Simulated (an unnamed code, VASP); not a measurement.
## Au: VASP beside the unnamed code

```
CELL_PARAMETERS angstrom
2.89491 0.02502 0.00432
-1.42579 2.38435 0.02300
0.00724 0.04869 5.10254
ATOMIC_POSITIONS crystal
Au 0.33436 0.66835 0.74940
Au 0.66564 0.33165 0.25060
```

Change from the starting cell: all atoms moved at random, sigma 0.02 Å a component, cell strained at random, sigma 0.03.

Alike in both runs: task single point; functional PBE; k mesh 12 × 12 × 8; occupations gaussian, width 0.15 eV; no spin polarisation.

```csv
,VASP,unnamed code
version,VASP 6.6.1,unnamed code
potentials or method,"VASP PAW PBE potentials, release 64 (Au)","scalar-relativistic, plane waves, PAW"
plane-wave cutoff (eV),520,420
valence electrons in the cell,22,38
```

```tsv
	VASP	unnamed code	unnamed code less VASP
gap on the k mesh at the Fermi level (eV)	none	none	-
pressure (GPa)	3.9	4.2	+0.21
traceless stress, the component that is largest in VASP (GPa)	-4.15	-4.18	-0.038
rms of the force components (eV/Å)	0.025	0.025	+0.0002
```

Atom by atom the forces differ by 0.000 eV/Å (rms over components). A gap of «none» marks a metal or a gap that the smearing closes. VASP's potentials hold 22 valence electrons a cell and the unnamed code's 38, so a difference there can come from the potentials and not from the codes.

Neither program's run includes spin-orbit coupling.

Run times:

- unnamed code: 19 s of wall time on 1 thread of an Arm Neoverse V1, started by `dft run input.yaml --threads 1 --pin off --max-ram 2560MiB --backend cpu --events-out ev --progress --plain --runs-dir out`.

Each run was timed once on a host shared with other jobs, which can slow it. A time includes anything else that the run computed. The unnamed code was a development build. These times show the scale of the cost.
